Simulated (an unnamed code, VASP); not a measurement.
**OsPdC4N4: VASP beside the unnamed code**

```xyz
10
Lattice="5.8774 0.0000 0.0000 0.0000 5.8774 0.0000 0.0000 0.0000 5.8774" Properties=species:S:1:pos:R:3 pbc="T T T"
Pd    0.0000    0.0000    0.0000
Os    2.9387    2.9387    2.9387
C     1.1549    1.1549    1.1549
C     1.1549    4.7225    4.7225
C     4.7225    1.1549    4.7225
C     4.7225    4.7225    1.1549
N     1.8468    1.8468    1.8468
N     1.8468    4.0306    4.0306
N     4.0306    1.8468    4.0306
N     4.0306    4.0306    1.8468
```

Alike in both runs: functional PBE; k mesh 4 × 4 × 4; occupations gaussian, width 0.1 eV; collinear spin.

The unnamed code relaxed the structure, and its values are those at the end. VASP's run is a single point on that final structure, the one shown.

|  | VASP | unnamed code |
| --- | --- | --- |
| version | VASP 6.6.1 | unnamed code |
| potentials or method | VASP PAW PBE potentials, release 64 (Pd_sv_GW, Os_sv_GW, C, N) | scalar-relativistic, plane waves, PAW |
| plane-wave cutoff (eV) | 700 | 420 |
| valence electrons in the cell | 70 | 70 |

```csv
,VASP,unnamed code,unnamed code less VASP
gap on the k mesh at the Fermi level (eV),0.41,0.41,-0.001
least direct gap on the mesh (eV),0.58,0.58,0.000
pressure (GPa),0.1,-0.1,-0.12
rms of the force components (eV/Å),0.093,0.020,-0.0728
net moment per atom (μB),0.00,0.00,0.000
```

With one functional, cell and mesh, what is left measures potentials, basis and numerics. The unnamed code's warnings: seeded moment not kept.

Neither program's run includes spin-orbit coupling. Noted on VASP's run: the standard files for N, O and F lose accuracy on very short bonds.

Cost of the runs:

|  | VASP | unnamed code |
| --- | --- | --- |
| wall time | not given | 113 s |
| run on | 1 core | 1 thread |
| processor | Intel Xeon 6975P-C (Granite Rapids) | Arm Neoverse V1 |
| launch command | `mpirun -np 1 vasp_std > vasp.out` | `dft run input.yaml --threads 1 --pin off --max-ram 2560MiB --backend cpu --events-out ev --progress --plain --runs-dir out` |

Each run was timed once on a shared host, so it is rough. The unnamed code's time covers its whole relaxation, of 5 steps. The unnamed code was a development build. These times show the scale of the cost.
